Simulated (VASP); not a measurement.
Wanted: the native input for a VASP 6.6.1 run.

```
Task                   : single point
Functional             : LDA
Potentials or basis    : VASP PAW LDA potentials, release 64 (W_sv)
Cutoff                 : 520 eV
k mesh                 : 22 × 22 × 22
Occupations            : gaussian, width 0.15 eV
Spin                   : no spin polarisation
Dipole correction      : no
Further INCAR settings : ALGO = Fast; EDIFF = 1e-07; NBANDS = 13
```

The structure of W lies in POSCAR:

```
W
1.0
    0.0000000000      2.3426693118      1.4740075310
    2.3426693118      0.0000000000      1.4740075310
    2.3426693118      2.3426693118      0.0000000000
W
1
Direct
    0.0000000000      0.0000000000      0.0000000000
```

One way to write it, as run:

INCAR

```
ALGO = Fast ; EDIFF = 1E-7
ENCUT = 520 ; GGA = CA
ISIF = 2 ; ISMEAR = 0
LASPH = True ; LCHARG = False
LREAL = False ; LWAVE = False
NBANDS = 13 ; NELM = 80
PREC = Accurate ; SIGMA = 0.15
```

KPOINTS

```
k-points
0
Gamma
  22 22 22
```

Potentials or basis: VASP PAW LDA potentials, release 64 (W_sv).

Command:

```console
$ cat potpaw_LDA.64/W_sv/POTCAR > POTCAR
$ mpirun -np 1 vasp_std > vasp.out
```

It gave:

```json
{
 "Pressure": "-11.0 GPa",
 "Band gap on the k mesh": "zero (bands 7 and 8 overlap by 6.21 eV)"
}
```

Caveat: the stress differs along the axes, from -22 to 12 GPa; spin-orbit coupling is left out, which moves the levels of the heavy elements.

Run time: 110 s on 1 thread of Intel(R) Xeon(R) Platinum 8488C (Sapphire Rapids), with other jobs on the host, peak memory 0.28 GiB.
